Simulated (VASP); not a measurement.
# N2 in VASP: notebook

The runs below take N2 through single point, relaxation of the atoms, with PBEsol.

All numbers are computed with VASP 6.6.1; they aren't measurements. Logs are shortened: lines on timing, memory, paths and dates and some standing lists are left out, and cuts for length are marked.

## 1. The cell of the first run

The cell holds a molecule in a box, 2 atoms: a = 9.000 Å, b = 9.500 Å, c = 10.000 Å, α = 90.00°, β = 90.00°, γ = 90.00°.

## 2. Single point, PBEsol

The input, INCAR:

```
SYSTEM = N
PREC = Accurate
ENCUT = 520
EDIFF = 1E-6
ISMEAR = 1
SIGMA = 0.05
LREAL = .FALSE.
LASPH = .TRUE.
NELM = 120
ALGO = Normal
ISIF = 2
LWAVE = .FALSE.
LCHARG = .FALSE.
GGA = PS
NBANDS = 12
GGA_COMPAT = .FALSE.
NELMDL = -8
```

The input, KPOINTS:

```
regular mesh
0
G
  1 1 1
  0 0 0
```

The input, POSCAR:

```
N
1.0
    9.0000000000      0.0000000000      0.0000000000
    0.0000000000      9.5000000000      0.0000000000
    0.0000000000      0.0000000000     10.0000000000
N
2
Direct
    0.5000000000      0.5000000000      0.4450024511
    0.5000000000      0.5000000000      0.5549975489
```

Potentials or basis: VASP PAW PBE potentials, release 64 (N).

On the command line:

```console
$ cat potpaw_PBE.64/N/POTCAR > POTCAR
$ mpirun -np 1 vasp_gam > vasp.out
```

OUTCAR:

```text
SYSTEM = N
   PREC = Accurate
   ENCUT = 520
   EDIFF = 1E-6
   ISMEAR = 1
   LREAL = .FALSE.
   LASPH = .TRUE.
   NELM = 120
   ISIF = 2
   GGA = PS
   NELMDL = -8

 ion  position               nearest neighbor table
   1  0.500  0.500  0.445-   2 1.10
   2  0.500  0.500  0.555-   1 1.10

  LATTYP: Found a simple orthorhombic cell.
 ALAT       =     9.0000000000
 B/A-ratio  =     1.0555555556
 C/A-ratio  =     1.1111111111

  Lattice vectors:

 A1 = (   9.0000000000,   0.0000000000,   0.0000000000)
 A2 = (   0.0000000000,   9.5000000000,   0.0000000000)
 A3 = (   0.0000000000,   0.0000000000,  10.0000000000)

Analysis of symmetry for initial positions (statically):
=====================================================================
 Subroutine PRICEL returns:
 Original cell was already a primitive cell.

 Routine SETGRP: Setting up the symmetry group for a
 simple orthorhombic supercell.

 Subroutine GETGRP returns: Found  8 space group operations
 (whereof  8 operations were pure point group operations)
 out of a pool of  8 trial point group operations.

The static configuration has the point symmetry D_2h.

Analysis of symmetry for dynamics (positions and initial velocities):
=====================================================================
 Subroutine PRICEL returns:
 Original cell was already a primitive cell.

 Routine SETGRP: Setting up the symmetry group for a
 simple orthorhombic supercell.

 Subroutine GETGRP returns: Found  8 space group operations
 (whereof  8 operations were pure point group operations)
 out of a pool of  8 trial point group operations.

The dynamic configuration has the point symmetry D_2h.

 Subroutine INISYM returns: Found  8 space group operations
 (whereof  8 operations are pure point group operations),
 and found     1 'primitive' translations

----------------------------------------------------------------------------------------

                                     Primitive cell

  volume of cell :     855.0000

  direct lattice vectors                    reciprocal lattice vectors
     9.000000000  0.000000000  0.000000000     0.111111111  0.000000000  0.000000000
     0.000000000  9.500000000  0.000000000     0.000000000  0.105263158  0.000000000
     0.000000000  0.000000000 10.000000000     0.000000000  0.000000000  0.100000000

  length of vectors
     9.000000000  9.500000000 10.000000000     0.111111111  0.105263158  0.100000000

  position of ions in fractional coordinates (direct lattice)
     0.500000000  0.500000000  0.445002451
     0.500000000  0.500000000  0.554997549

  ion indices of the primitive-cell ions
   primitive index   ion index
                 1           1
                 2           2

----------------------------------------------------------------------------------------

 KPOINTS: regular mesh

Automatic generation of k-mesh.
 Grid dimensions read from file:
 generate k-points for:    1    1    1

 Generating k-lattice:

  Cartesian coordinates                     Fractional coordinates (reciprocal lattice)
     0.111111111  0.000000000  0.000000000     1.000000000  0.000000000  0.000000000
     0.000000000  0.105263158  0.000000000     0.000000000  1.000000000  0.000000000
     0.000000000  0.000000000  0.100000000     0.000000000  0.000000000  1.000000000

  Length of vectors
     0.111111111  0.105263158  0.100000000

  Shift w.r.t. Gamma in fractional coordinates (k-lattice)
     0.000000000  0.000000000  0.000000000

 Subroutine IBZKPT returns following result:
 ===========================================

 Found      1 irreducible k-points:

 Following reciprocal coordinates:
            Coordinates               Weight
  0.000000  0.000000  0.000000      1.000000
   k-points           NKPTS =      1   k-points in BZ     NKDIM =      1   number of bands    NBANDS=     12
   number of dos      NEDOS =    301   number of ions     NIONS =      2
   total plane-waves  NPLWV = 403200
   dimension x,y,z NGX =    70 NGY =   72 NGZ =   80
   dimension x,y,z NGXF=   140 NGYF=  144 NGZF=  160
   ions per type =               2
   NGX,Y,Z   is equivalent  to a cutoff of  12.93, 12.60, 13.30 a.u.
   NGXF,Y,Z  is equivalent  to a cutoff of  25.86, 25.20, 26.60 a.u.
 SYSTEM =  N
   PREC   = accura    normal or accurate (medium, high low for compatibility)
   ISTART =      0    job   : 0-new  1-cont  2-samecut
   ICHARG =      2    charge: 1-file 2-atom 10-const
   ISPIN  =      1    spin polarized calculation?
   LNONCOLLINEAR =      F non collinear calculations
   LSORBIT =      F    spin-orbit coupling
   LASPH  =      T    aspherical Exc in radial PAW
   ENCUT  =  520.0 eV  38.22 Ry    6.18 a.u.  16.73 17.66 18.59*2*pi/ulx,y,z
   NELM   =    120;   NELMIN=  2; NELMDL= -8     # of ELM steps
   EDIFF  = 0.1E-05   stopping-criterion for ELM
   LREAL  =      F    real-space projection
   EDIFFG = 0.1E-04   stopping-criterion for IOM
   NSW    =      0    number of steps for IOM
   IBRION =     -1    ionic relax: 0-MD 1-quasi-New 2-CG
   NFREE  =      0    steps in history (QN), initial steepest desc. (CG)
   ISIF   =      2    stress and relaxation
   ISYM   =      2    0-nonsym 1-usesym 2-fastsym
   POTIM  = 0.5000    time-step for ionic-motion
   TEBEG  =    0.0;   TEEND  =   0.0 temperature during run
   PSTRESS=    0.0 pullay stress
   NELECT =      10.0000    total number of electrons
   NUPDOWN=      -1.0000    fix difference up-down
   EMIN   =  10.00;   EMAX   =-10.00  energy-range for DOS
   EFERMI =   0.00;   METHOD = LEGACY
   ISMEAR =     1;   SIGMA  =   0.05  broadening in eV -4-tet -1-fermi 0-gaus
   EFERMI_NEDOS =   21; number of points for ismear=-14 and -15
   IALGO  =     38    algorithm
   IMIX   =      4    mixing-type and parameters
     AMIX     =   0.40;   BMIX     =  1.00
     AMIX_MAG =   1.60;   BMIX_MAG =  1.00
  volume/ion in A,a.u.               =     427.50      2884.91
  Fermi-wavevector in a.u.,A,eV,Ry     =   0.371609  0.702239  1.878872  0.138093
  Thomas-Fermi vector in A             =   1.299861
   LORBIT       =      0    0 simple, 1 ext, 2 COOP (PROOUT), +10 PAW based schemes
   GGA     = PS    functional components
   LHFCALC =     F    Hartree Fock is set to
   AEXX    =    0.0000 exact exchange contribution
   IVDW    =     0    specifies the selected vdW correction
   LEPSILON=     F    determine dielectric tensor
   LRPA    =     F    only Hartree local field effects (RPA)
 non-spin polarized calculation
 Methfessel and Paxton  Order N= 1 SIGMA  =   0.05
  energy-cutoff  :      520.00
  volume of cell :      855.00
 maximum number of plane-waves:     11510
 NGX is ok and might be reduce to    70

 number of electron      10.0000000 magnetization

 Free energy of the ion-electron system (eV)
  ---------------------------------------------------
  ext. energy  EPLUGINS =         0.00000000
  ---------------------------------------------------
  free energy    TOTEN  =       -17.04766284 eV

  energy without entropy =      -17.05056179  energy(sigma->0) =      -17.04862916

 E-fermi :  -9.9464     XC(G=0):  -0.6709

 val. band max:       -9.9885368264   @ k =   0.0000   0.0000   0.0000
 cond. band min:      -1.8001190742   @ k =   0.0000   0.0000   0.0000
 fundamental gap:      8.1884177522
 Fermi energy:        -9.9464427156

 k-point     1 :       0.0000    0.0000    0.0000
  band No.  band energies     occupation
      1     -28.1734      2.00000
      2     -13.1919      2.00000
      3     -11.4965      2.00000
      4     -11.4965      2.00000
      5      -9.9885      2.00000
      6      -1.8001      0.00000
      7      -1.7997      0.00000
      8      -0.1609      0.00000
      9       1.2333      0.00000
     10       1.3079      0.00000
     11       1.3145      0.00000
     12       1.5558      0.00000

------------------------ aborting loop because EDIFF is reached ----------------------------------------

  FORCE on cell =-STRESS in cart. coord.  units (eV):
  Direction    XX          YY          ZZ          XY          YZ          ZX
  --------------------------------------------------------------------------------------
  -------------------------------------------------------------------------------------
  Total       -0.0588759     -0.0571260      1.9673310      0.0000000      0.0000000      0.0000000
  in kB       -0.1103270     -0.1070480      3.6865651      0.0000000      0.0000000      0.0000000
  external PRESSURE =       1.1563967 kB  Pullay stress =       0.0000000 kB

 VOLUME and BASIS-vectors are now :
 -----------------------------------------------------------------------------
  energy-cutoff  :      520.00
  volume of cell :      855.00
      direct lattice vectors                 reciprocal lattice vectors
     9.000000000  0.000000000  0.000000000     0.111111111  0.000000000  0.000000000
     0.000000000  9.500000000  0.000000000     0.000000000  0.105263158  0.000000000
     0.000000000  0.000000000 10.000000000     0.000000000  0.000000000  0.100000000

 POSITION                                       TOTAL-FORCE (eV/Angst)
 -----------------------------------------------------------------------------------
      4.50000      4.75000      4.45002         0.000000      0.000000     -1.871969
      4.50000      4.75000      5.54998         0.000000      0.000000      1.871969
 -----------------------------------------------------------------------------------
    total drift:                                0.000000      0.000000      0.000000

  FREE ENERGIE OF THE ION-ELECTRON SYSTEM (eV)
  ---------------------------------------------------
  free  energy   TOTEN  =       -17.0476628387 eV

  energy  without entropy=      -17.0505617914  energy(sigma->0) =      -17.04862916
```

It took 99 s on 1 thread of Intel Xeon 8259CL, shared host; peak memory 0.76 GiB.

Results:

| Quantity | Value |
| --- | --- |
| Free energy | -17.0477 eV |
| Largest force | 1.872 eV/Å |
| Gap between the frontier levels | 8.19 eV |

Forces on the atoms (eV/Å):
```
N    0.000  0.000 -1.872
N    0.000  0.000  1.872
```

Levels at points of the mesh, in eV from the valence-band top:
| k point | band 2 | band 3 | band 4 | band 5 | band 6 | band 7 | band 8 | band 9 |
| --- | --- | --- | --- | --- | --- | --- | --- | --- |
| (0.00, 0.00, 0.00) | -3.20 | -1.51 | -1.51 | 0.00 | 8.19 | 8.19 | 9.83 | 11.22 |

Caveat: the standard files for N, O and F lose accuracy on very short bonds; the PAW data sets were made with another functional, which shifts forces and pressure a little.

## 3. Relaxation of the atoms, PBEsol

The input, INCAR:

```
SYSTEM = N
PREC = Accurate
ENCUT = 520
EDIFF = 1E-7
ISMEAR = 1
SIGMA = 0.05
LREAL = .False.
LASPH = .True.
NELM = 120
ALGO = Normal
ISIF = 2
LWAVE = .False.
LCHARG = .False.
GGA = PS
IBRION = 2
NSW = 60
EDIFFG = -0.03
GGA_COMPAT = .False.
NELMIN = 4
NELMDL = -8
```

The input, KPOINTS:

```
Automatic mesh
0
Gamma
  1 1 1
  0 0 0
```

The input, POSCAR:

```
N
1.0
    9.0000000000      0.0000000000      0.0000000000
    0.0000000000      9.5000000000      0.0000000000
    0.0000000000      0.0000000000     10.0000000000
N
2
Direct
    0.5000000000      0.5000000000      0.4445000000
    0.5000000000      0.5000000000      0.5555000000
```

Potentials or basis: VASP PAW PBE potentials, release 64 (N).

On the command line:

```console
$ cat potpaw_PBE.64/N/POTCAR > POTCAR
$ mpirun -np 1 vasp_gam > vasp.out
```

Wall time 4.7 min (1 thread of Intel Xeon 8259CL, shared host); peak memory 0.79 GiB.

The run converged. Its results:

```
Free energy                     : -17.0585 eV
Energy gained by relaxing       : 0.1 meV/atom
Ionic steps                     : 3
Gap between the frontier levels : 8.05 eV
```

The path:
```
step  energy change (eV)  largest force (eV/Å)  pressure (GPa)
   1              0.0000                0.2544            0.01
   2              0.0376                3.2060           -0.24
   3             -0.0002                0.0004           -0.01
```

Final structure:
```cif
data_structure
_symmetry_space_group_name_H-M 'P 1'
_symmetry_Int_Tables_number 1
_cell_length_a 9.0000
_cell_length_b 9.5000
_cell_length_c 10.0000
_cell_angle_alpha 90.000
_cell_angle_beta 90.000
_cell_angle_gamma 90.000
_cell_volume 855.00
loop_
_atom_site_label
_atom_site_type_symbol
_atom_site_fract_x
_atom_site_fract_y
_atom_site_fract_z
_atom_site_occupancy
N1 N 0.50000 0.50000 0.44442 1
N2 N 0.50000 0.50000 0.55558 1
```

Levels at points of the mesh, in eV from the valence-band top:
| k point | band 2 | band 3 | band 4 | band 5 | band 6 | band 7 | band 8 | band 9 |
| --- | --- | --- | --- | --- | --- | --- | --- | --- |
| (0.00, 0.00, 0.00) | -3.29 | -1.42 | -1.42 | 0.00 | 8.05 | 8.05 | 9.82 | 11.21 |

Caveat: the standard files for N, O and F lose accuracy on very short bonds; the PAW data sets were made with another functional, which shifts forces and pressure a little.
